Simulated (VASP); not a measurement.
# CuSi16 (a cell with a defect) in VASP: relaxation of the atoms with PBEsol

Aim: the relaxation of the atoms of CuSi16 (a cell with a defect) with PBEsol.

Program: VASP 6.6.1. These are calculated values, not measurements. Logs are shortened: lines on timing, memory, paths and dates and some standing lists are left out, and cuts for length are marked.

## Step 1: The cell of the first run

The cell holds a defect, 17 atoms: a = 7.679 Å, b = 7.679 Å, c = 7.679 Å, α = 60.00°, β = 60.00°, γ = 60.00°.

## Step 2: Relaxation of the atoms, PBEsol, collinear spin

INCAR reads:

```
SYSTEM = CuSi16
PREC = Accurate ; ENCUT = 520
EDIFF = 1E-6 ; ISMEAR = 0
SIGMA = 0.05 ; LREAL = Auto
LASPH = .True. ; NELM = 150
ALGO = Normal ; ISIF = 2
LWAVE = .False. ; LCHARG = .False.
ISPIN = 2 ; MAGMOM = 0 0 0 0 0 0 0 0 0 0 0 0 0 0 0 0 1
LORBIT = 11 ; LMAXMIX = 4
GGA = PS ; IBRION = 2
NSW = 80 ; EDIFFG = -0.03
KPAR = 2
```

KPOINTS reads:

```
regular mesh
0
Gamma
  2 2 2
  0 0 0
```

POSCAR reads:

```
CuSi16
1.0
    0.0000000000      5.4300000000      5.4300000000
    5.4300000000      0.0000000000      5.4300000000
    5.4300000000      5.4300000000      0.0000000000
Si Cu
16 1
Direct
    0.0000000000      0.0000000000      0.0000000000
    0.1250000000      0.1250000000      0.1250000000
    0.0000000000      0.0000000000      0.5000000000
    0.1250000000      0.1250000000      0.6250000000
    0.0000000000      0.5000000000      0.0000000000
    0.1250000000      0.6250000000      0.1250000000
    0.0000000000      0.5000000000      0.5000000000
    0.1250000000      0.6250000000      0.6250000000
    0.5000000000      0.0000000000      0.0000000000
    0.6250000000      0.1250000000      0.1250000000
    0.5000000000      0.0000000000      0.5000000000
    0.6250000000      0.1250000000      0.6250000000
    0.5000000000      0.5000000000      0.0000000000
    0.6250000000      0.6250000000      0.1250000000
    0.5000000000      0.5000000000      0.5000000000
    0.6250000000      0.6250000000      0.6250000000
    0.7473067000      0.7514118000      0.7533637000
```

Potentials or basis: VASP PAW PBE potentials, release 64 (Si, Cu).

Started as:

```sh
> cat potpaw_PBE.64/Si/POTCAR potpaw_PBE.64/Cu/POTCAR > POTCAR
> mpirun -np 4 vasp_std > vasp.out
```

OUTCAR:

```text
SYSTEM = CuSi16
   PREC = Accurate
   ENCUT = 520
   EDIFF = 1E-6
   ISMEAR = 0
   LREAL = Auto
   LASPH = .True.
   NELM = 150
   ISIF = 2
   ISPIN = 2
   LORBIT = 11
   GGA = PS
   IBRION = 2
   NSW = 80
   EDIFFG = -0.03

 ion  position               nearest neighbor table
   1  0.000  0.000  0.000-   2 2.35   4 2.35   6 2.35  10 2.35
   2  0.125  0.125  0.125-   1 2.35   3 2.35   5 2.35   9 2.35
   3  0.000  0.000  0.500-   2 2.35   4 2.35   8 2.35  12 2.35  17 2.72
   4  0.125  0.125  0.625-   1 2.35   3 2.35   7 2.35  11 2.35
   5  0.000  0.500  0.000-   2 2.35   6 2.35   8 2.35  14 2.35  17 2.71
   6  0.125  0.625  0.125-   1 2.35   5 2.35   7 2.35  13 2.35
   7  0.000  0.500  0.500-   4 2.35   6 2.35   8 2.35  16 2.35  17 2.74
   8  0.125  0.625  0.625-   3 2.35   5 2.35   7 2.35  15 2.35  17 2.37
   9  0.500  0.000  0.000-   2 2.35  10 2.35  12 2.35  14 2.35  17 2.69
  10  0.625  0.125  0.125-   1 2.35   9 2.35  11 2.35  13 2.35
  11  0.500  0.000  0.500-   4 2.35  10 2.35  12 2.35  16 2.35  17 2.72
  12  0.625  0.125  0.625-  17 2.34   9 2.35  11 2.35  15 2.35   3 2.35
  13  0.500  0.500  0.000-   6 2.35  10 2.35  14 2.35  16 2.35  17 2.71
  14  0.625  0.625  0.125-  17 2.33   9 2.35  13 2.35  15 2.35   5 2.35
  15  0.500  0.500  0.500-   8 2.35  12 2.35  14 2.35  16 2.35
  16  0.625  0.625  0.625-   7 2.35  11 2.35  13 2.35  15 2.35  17 2.36
  17  0.747  0.751  0.753-  14 2.33  12 2.34  16 2.36   8 2.37   9 2.69  13 2.71   5 2.71  11 2.72
                             3 2.72   7 2.74

  LATTYP: Found a face centered cubic cell.
 ALAT       =    10.8600000000

  Lattice vectors:

 A1 = (   0.0000000000,   5.4300000000,   5.4300000000)
 A2 = (   5.4300000000,   0.0000000000,   5.4300000000)
 A3 = (   5.4300000000,   5.4300000000,   0.0000000000)

Analysis of symmetry for initial positions (statically):
=====================================================================
 Subroutine PRICEL returns:
 Original cell was already a primitive cell.

 Routine SETGRP: Setting up the symmetry group for a
 face centered cubic supercell.

 Subroutine GETGRP returns: Found  1 space group operations
 (whereof  1 operations were pure point group operations)
 out of a pool of 48 trial point group operations.

The static configuration has the point symmetry C_1 .

Analysis of symmetry for dynamics (positions and initial velocities):
=====================================================================
 Subroutine PRICEL returns:
 Original cell was already a primitive cell.

 Routine SETGRP: Setting up the symmetry group for a
 face centered cubic supercell.

 Subroutine GETGRP returns: Found  1 space group operations
 (whereof  1 operations were pure point group operations)
 out of a pool of 48 trial point group operations.

The dynamic configuration has the point symmetry C_1 .

Analysis of structural, dynamic, and magnetic symmetry:
=====================================================================
 Subroutine PRICEL returns:
 Original cell was already a primitive cell.

 Routine SETGRP: Setting up the symmetry group for a
 face centered cubic supercell.

 Subroutine GETGRP returns: Found  1 space group operations
 (whereof  1 operations were pure point group operations)
 out of a pool of 48 trial point group operations.

The overall configuration has the point symmetry C_1 .

 Subroutine INISYM returns: Found  1 space group operations
 (whereof  1 operations are pure point group operations),
 and found     1 'primitive' translations

----------------------------------------------------------------------------------------

                                     Primitive cell

  volume of cell :     320.2060

  direct lattice vectors                    reciprocal lattice vectors
     0.000000000  5.430000000  5.430000000    -0.092081031  0.092081031  0.092081031
     5.430000000  0.000000000  5.430000000     0.092081031 -0.092081031  0.092081031
     5.430000000  5.430000000  0.000000000     0.092081031  0.092081031 -0.092081031

  length of vectors
     7.679179644  7.679179644  7.679179644     0.159489025  0.159489025  0.159489025

  position of ions in fractional coordinates (direct lattice)
     0.000000000  0.000000000  0.000000000
     0.125000000  0.125000000  0.125000000
     0.000000000  0.000000000  0.500000000
[... 58 lines left out ...]

 Found      8 irreducible k-points:

 Following reciprocal coordinates:
            Coordinates               Weight
  0.000000  0.000000  0.000000      1.000000
  0.500000  0.000000  0.000000      1.000000
  0.000000  0.500000  0.000000      1.000000
  0.000000  0.000000  0.500000      1.000000
  0.500000  0.500000  0.500000      1.000000
  0.500000  0.500000  0.000000      1.000000
  0.000000  0.500000  0.500000      1.000000
  0.500000  0.000000  0.500000      1.000000
   k-points           NKPTS =      8   k-points in BZ     NKDIM =      8   number of bands    NBANDS=     48
   number of dos      NEDOS =    301   number of ions     NIONS =     17
   total plane-waves  NPLWV = 216000
   dimension x,y,z NGX =    60 NGY =   60 NGZ =   60
   dimension x,y,z NGXF=   120 NGYF=  120 NGZF=  120
   ions per type =              16   1
   NGX,Y,Z   is equivalent  to a cutoff of  12.99, 12.99, 12.99 a.u.
   NGXF,Y,Z  is equivalent  to a cutoff of  25.98, 25.98, 25.98 a.u.
 SYSTEM =  CuSi16
   PREC   = accura    normal or accurate (medium, high low for compatibility)
   ISTART =      0    job   : 0-new  1-cont  2-samecut
   ICHARG =      2    charge: 1-file 2-atom 10-const
   ISPIN  =      2    spin polarized calculation?
   LNONCOLLINEAR =      F non collinear calculations
   LSORBIT =      F    spin-orbit coupling
   LASPH  =      T    aspherical Exc in radial PAW
   ENCUT  =  520.0 eV  38.22 Ry    6.18 a.u.  14.28 14.28 14.28*2*pi/ulx,y,z
   NELM   =    150;   NELMIN=  2; NELMDL= -5     # of ELM steps
   EDIFF  = 0.1E-05   stopping-criterion for ELM
   LREAL  =      T    real-space projection
   EDIFFG = -.3E-01   stopping-criterion for IOM
   NSW    =     80    number of steps for IOM
   IBRION =      2    ionic relax: 0-MD 1-quasi-New 2-CG
   NFREE  =      1    steps in history (QN), initial steepest desc. (CG)
   ISIF   =      2    stress and relaxation
   ISYM   =      2    0-nonsym 1-usesym 2-fastsym
   POTIM  = 0.5000    time-step for ionic-motion
   TEBEG  =    0.0;   TEEND  =   0.0 temperature during run
   PSTRESS=    0.0 pullay stress
   NELECT =      75.0000    total number of electrons
   NUPDOWN=      -1.0000    fix difference up-down
   EMIN   =  10.00;   EMAX   =-10.00  energy-range for DOS
   EFERMI =   0.00;   METHOD = LEGACY
   ISMEAR =     0;   SIGMA  =   0.05  broadening in eV -4-tet -1-fermi 0-gaus
   EFERMI_NEDOS =   21; number of points for ismear=-14 and -15
   IALGO  =     38    algorithm
   IMIX   =      4    mixing-type and parameters
     AMIX     =   0.40;   BMIX     =  1.00
     AMIX_MAG =   1.60;   BMIX_MAG =  1.00
  volume/ion in A,a.u.               =      18.84       127.11
  Fermi-wavevector in a.u.,A,eV,Ry     =   1.009142  1.907001 13.855720  1.018367
  Thomas-Fermi vector in A             =   2.142052
   LORBIT       =     11    0 simple, 1 ext, 2 COOP (PROOUT), +10 PAW based schemes
   GGA     = PS    functional components
   LHFCALC =     F    Hartree Fock is set to
   AEXX    =    0.0000 exact exchange contribution
   IVDW    =     0    specifies the selected vdW correction
   LEPSILON=     F    determine dielectric tensor
   LRPA    =     F    only Hartree local field effects (RPA)
 conjugate gradient relaxation of ions
 spin polarized calculation
 Gauss-broadening in eV      SIGMA  =   0.05
  energy-cutoff  :      520.00
  volume of cell :      320.21
 maximum number of plane-waves:      8646
 NGX is ok and might be reduce to    60

--------------------------------------- Ionic step        1  -------------------------------------------

 number of electron      75.0000002 magnetization       0.0031848

 Free energy of the ion-electron system (eV)
  ---------------------------------------------------
  ext. energy  EPLUGINS =         0.00000000
  ---------------------------------------------------
  free energy    TOTEN  =       -93.36564190 eV

  energy without entropy =      -93.35268988  energy(sigma->0) =      -93.35916589

------------------------ aborting loop because EDIFF is reached ----------------------------------------

  FORCE on cell =-STRESS in cart. coord.  units (eV):
  Direction    XX          YY          ZZ          XY          YZ          ZX
  --------------------------------------------------------------------------------------
  -------------------------------------------------------------------------------------
  Total        5.5790315      5.5731229      5.5734395      0.0754717     -0.2731559     -0.0425618
  in kB       27.9151463     27.8855825     27.8871667      0.3776291     -1.3667582     -0.2129617
  external PRESSURE =      27.8959652 kB  Pullay stress =       0.0000000 kB
[... 293 lines left out ...]
--------------------------------------- Ionic step        7  -------------------------------------------

 number of electron      75.0000002 magnetization       0.0036599

 Free energy of the ion-electron system (eV)
  ---------------------------------------------------
  ext. energy  EPLUGINS =         0.00000000
  ---------------------------------------------------
  free energy    TOTEN  =       -93.41282212 eV

  energy without entropy =      -93.39077457  energy(sigma->0) =      -93.40179834

 E-fermi :   6.7629     XC(G=0):  -9.8087

 val. band max:        6.7576281415   @ k =   0.0000   0.0000   0.5000
 cond. band min:       6.7847528658   @ k =   0.0000   0.0000   0.0000
 fundamental gap:      0.0271247243
 Fermi energy:         6.7628642623

 spin component 1

 k-point     1 :       0.0000    0.0000    0.0000
  band No.  band energies     occupation
      1      -6.0079      1.00000
      2      -3.5989      1.00000
      3      -3.5970      1.00000
      4      -3.5946      1.00000
      5      -3.5797      1.00000
      6      -2.1033      1.00000
[... 397 lines left out ...]
     47      10.3409      0.00000
     48      10.3416      0.00000
 Fermi energy:         6.7628642623

 spin component 2

 k-point     1 :       0.0000    0.0000    0.0000
  band No.  band energies     occupation
      1      -6.0077      1.00000
      2      -3.5988      1.00000
      3      -3.5968      1.00000
      4      -3.5944      1.00000
      5      -3.5795      1.00000
      6      -2.1029      1.00000
[... 441 lines left out ...]
  FREE ENERGIE OF THE ION-ELECTRON SYSTEM (eV)
  ---------------------------------------------------
  free  energy   TOTEN  =       -93.4128221169 eV

  energy  without entropy=      -93.3907745659  energy(sigma->0) =      -93.40179834

 reached required accuracy - stopping structural energy minimisation

 total charge

# of ion       s       p       d       tot
------------------------------------------
    1        0.740   0.960   0.000   1.700
    2        0.741   0.951   0.000   1.692
    3        0.738   0.946   0.000   1.683
    4        0.741   0.951   0.000   1.693
    5        0.738   0.946   0.000   1.683
    6        0.741   0.951   0.000   1.692
[... 9 lines left out ...]
   16        0.732   0.967   0.000   1.699
   17        0.482   0.408   9.222  10.112
--------------------------------------------------
tot         12.318  15.657   9.222  37.196

 magnetization (x)

# of ion       s       p       d       tot
------------------------------------------
    1        0.000  -0.000   0.000   0.000
    2        0.000   0.000   0.000   0.000
    3        0.000   0.000   0.000   0.000
    4        0.000   0.000   0.000   0.000
    5        0.000   0.000   0.000   0.000
    6        0.000   0.000   0.000   0.000
[... 9 lines left out ...]
   16        0.000   0.000   0.000   0.000
   17        0.000   0.000   0.000   0.000
--------------------------------------------------
tot          0.001   0.000   0.000   0.001
```

Wall time 7.7 min (4 MPI ranks of AMD EPYC 9R45 (Zen 5), shared host); peak memory 0.45 GiB.

What came out:

```yaml
Free_energy: -93.4128 eV
Energy_gained_by_relaxing: 2.8 meV/atom
Ionic_steps: 7
Pressure_after_relaxing: 2.4 GPa
Largest_force_after_relaxing: 0.020 eV/Å
Net_moment: 0.00 μB per cell
Valence_electrons_inside_the_program's_atomic_spheres: Si 1.70, 1.69, 1.68, 1.72 (each value once); Cu 10.11
```

Forces in eV/Å, atoms in the order of the input:
```
Si  -0.002  0.000  0.001
Si   0.003  0.005  0.005
Si   0.000 -0.004  0.005
Si  -0.005 -0.003  0.003
Si   0.002  0.004 -0.004
Si  -0.005  0.004 -0.003
Si  -0.006 -0.002  0.000
Si   0.003 -0.001 -0.002
Si   0.002  0.001 -0.001
Si   0.003 -0.005 -0.005
Si   0.000 -0.004  0.004
Si   0.002  0.000  0.000
Si   0.001  0.004 -0.004
Si   0.004  0.002 -0.002
Si   0.014  0.002 -0.004
Si   0.002  0.001  0.001
Cu  -0.020 -0.003  0.005
```

The path:
| step | energy change (eV) | largest force (eV/Å) | pressure (GPa) |
| --- | --- | --- | --- |
| 1 | 0.0000 | 0.7248 | 2.79 |
| 2 | -0.0458 | 0.0642 | 2.41 |
| 3 | -0.0462 | 0.0669 | 2.37 |
| 4 | -0.0462 | 0.0658 | 2.39 |
| 5 | -0.0469 | 0.0332 | 2.37 |
| 6 | -0.0470 | 0.0424 | 2.38 |
| 7 | -0.0472 | 0.0205 | 2.36 |

Final structure:
```
CELL_PARAMETERS angstrom
0.00000 5.43000 5.43000
5.43000 0.00000 5.43000
5.43000 5.43000 0.00000
ATOMIC_POSITIONS crystal
Si 0.00004 0.99998 0.99995
Si 0.12463 0.12458 0.12455
Si 0.00071 0.00090 0.49918
Si 0.12462 0.12455 0.62621
Si 0.00064 0.49921 0.00093
Si 0.12463 0.62623 0.12453
Si 0.00083 0.49916 0.49915
Si 0.12980 0.62339 0.62334
Si 0.49926 0.00070 0.00079
Si 0.62624 0.12458 0.12455
Si 0.49922 0.00088 0.49919
Si 0.62315 0.13074 0.62298
Si 0.49923 0.49921 0.00091
Si 0.62297 0.62285 0.13121
Si 0.49965 0.50017 0.50045
Si 0.62345 0.62334 0.62328
Cu 0.74823 0.75094 0.75217
```

Levels at points of the mesh, in eV from the Fermi level:
Spin up:
| k point | band 36 | band 37 | band 38 | band 39 | band 40 | band 41 |
| --- | --- | --- | --- | --- | --- | --- |
| (0.00, 0.00, 0.00) | -0.55 | -0.54 | -0.54 | 0.02 | 0.02 | 0.05 |
| (0.50, 0.00, 0.00) | -1.12 | -1.12 | -0.01 | 0.57 | 0.81 | 0.82 |
| (0.00, 0.50, 0.00) | -1.13 | -1.12 | -0.01 | 0.57 | 0.81 | 0.82 |
| (0.00, 0.00, 0.50) | -1.13 | -1.13 | -0.01 | 0.57 | 0.81 | 0.82 |
| (0.50, 0.50, 0.50) | -1.12 | -1.12 | -0.01 | 0.57 | 0.81 | 0.82 |
| (0.50, 0.50, 0.00) | -1.89 | -1.35 | 0.14 | 0.54 | 1.53 | 1.55 |
| (0.00, 0.50, 0.50) | -1.89 | -1.35 | 0.14 | 0.54 | 1.53 | 1.55 |
| (0.50, 0.00, 0.50) | -1.89 | -1.35 | 0.14 | 0.54 | 1.53 | 1.55 |
Spin down:
```
           k point  band 34  band 35  band 36  band 37  band 38  band 39  band 40  band 41  band 42  band 43
(0.00, 0.00, 0.00)    -1.26    -1.14    -0.55    -0.54    -0.54     0.02     0.02     0.06     0.06     0.07
(0.50, 0.00, 0.00)    -1.34    -1.34    -1.12    -1.12    -0.01     0.57     0.81     0.82     0.87     0.87
(0.00, 0.50, 0.00)    -1.34    -1.33    -1.13    -1.12    -0.01     0.57     0.81     0.82     0.87     0.87
(0.00, 0.00, 0.50)    -1.34    -1.33    -1.13    -1.12    -0.01     0.57     0.81     0.82     0.87     0.87
(0.50, 0.50, 0.50)    -1.34    -1.34    -1.12    -1.12    -0.01     0.57     0.81     0.82     0.87     0.87
(0.50, 0.50, 0.00)    -1.92    -1.92    -1.89    -1.35     0.14     0.54     1.53     1.55     1.55     1.56
(0.00, 0.50, 0.50)    -1.92    -1.92    -1.89    -1.35     0.14     0.54     1.53     1.55     1.55     1.55
(0.50, 0.00, 0.50)    -1.92    -1.92    -1.89    -1.35     0.14     0.54     1.53     1.55     1.55     1.56
```

Caveat: the k points lie up to 0.50 Å⁻¹ apart; the PAW data sets were made with another functional, which shifts forces and pressure a little.
